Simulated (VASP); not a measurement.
A run of VASP 6.6.1 is set up as follows.

File POSCAR:

```
Nb
1.0
   -1.4810969244      1.4810969244      1.4810969244
    1.4810969244     -1.4810969244      1.4810969244
    1.4810969244      1.4810969244     -1.4810969244
Nb
1
Direct
    0.0000000000      0.0000000000      0.0000000000
```

The input INCAR.step1:

```
SYSTEM = Nb
  PREC = Accurate
  ENCUT = 550
  ISMEAR = -1
  SIGMA = 0.1
  LREAL = .False.
  LASPH = .True.
  NELM = 120
  NBANDS = 12
  GGA = PE
  ALGO = Normal
  EDIFF = 1E-5
  LWAVE = .True.
  LCHARG = .False.
  GGA_COMPAT = .False.
```

File INCAR.step2:

```
SYSTEM = Nb
  PREC = Accurate
  ENCUT = 550
  EDIFF = 1E-6
  ISMEAR = -1
  SIGMA = 0.1
  LREAL = .False.
  LASPH = .True.
  NELM = 120
  ALGO = Normal
  ISIF = 2
  LWAVE = .False.
  LCHARG = .False.
  METAGGA = R2SCAN
  LMIXTAU = .True.
  NBANDS = 12
  ISTART = 1
  GGA_COMPAT = .False.
```

File KPOINTS:

```
regular mesh
0
Gamma
  18 18 18
  0 0 0
```

Potentials or basis: VASP PAW PBE potentials, release 64 (Nb_sv).

The run is started by

```sh
$ cat potpaw_PBE.64/Nb_sv/POTCAR > POTCAR
$ cp INCAR.step1 INCAR
$ mpirun -np 1 vasp_std > vasp.out
$ cp INCAR.step2 INCAR
$ mpirun -np 1 vasp_std > vasp.out
```

Problem. Predict the pressure.

Solution. 102.3 GPa.

Problem. What does it give for the band gap on the k mesh?

Solution. Zero (an odd number of electrons rules out a gap without spin polarisation).

Caveat: the cell stands under pressure; the PAW data sets were made with another functional, which shifts forces and pressure a little.

Cost: the r2SCAN single point behind this took 59 s of wall time on one MPI rank of Intel Xeon 8481C. The host was shared with other jobs.
